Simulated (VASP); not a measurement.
Si, 2 atoms in the cell. Symmetry: Fd-3m, No. 227, cubic system. The conventional cell has a = 5.472 Å, b = 5.472 Å, c = 5.472 Å, α = 90.00°, β = 90.00°, γ = 90.00°. Within 3.1 Å of Si (site symmetry -43m) lie 4 Si at 2.37 Å. 

| Quantity | Value |
| --- | --- |
| Program | VASP 6.6.1 |
| Task | single point |
| Functional | PBE |
| Potentials or basis | VASP PAW PBE potentials, release 64 (Si) |
| Cutoff | 500 eV |
| k mesh | 14 × 14 × 14 |
| Occupations | gaussian, width 0.05 eV |
| Spin | non-collinear spin, zero start, spin-orbit coupling |
| Starting moments | [[0.0, 0.0, 0.0], [0.0, 0.0, 0.0]] μB |
| Dipole correction | no |
| Further INCAR settings | ALGO = Normal; EDIFF = 1e-06; NBANDS = 20 |

Potentials or basis: VASP PAW PBE potentials, release 64 (Si).

Launch:

```bash
$ cat potpaw_PBE.64/Si/POTCAR > POTCAR
$ mpirun -np 1 vasp_ncl > vasp.out
```

Hardware: 1 thread of Intel Xeon 8481C, on a shared host.

Task: Estimate the wall time of this run.

Result: Run time: 2.1 min on 1 thread of Intel Xeon 8481C (shared host), peak memory 0.3 GiB. Counts: scf iterations 12, k points 104.
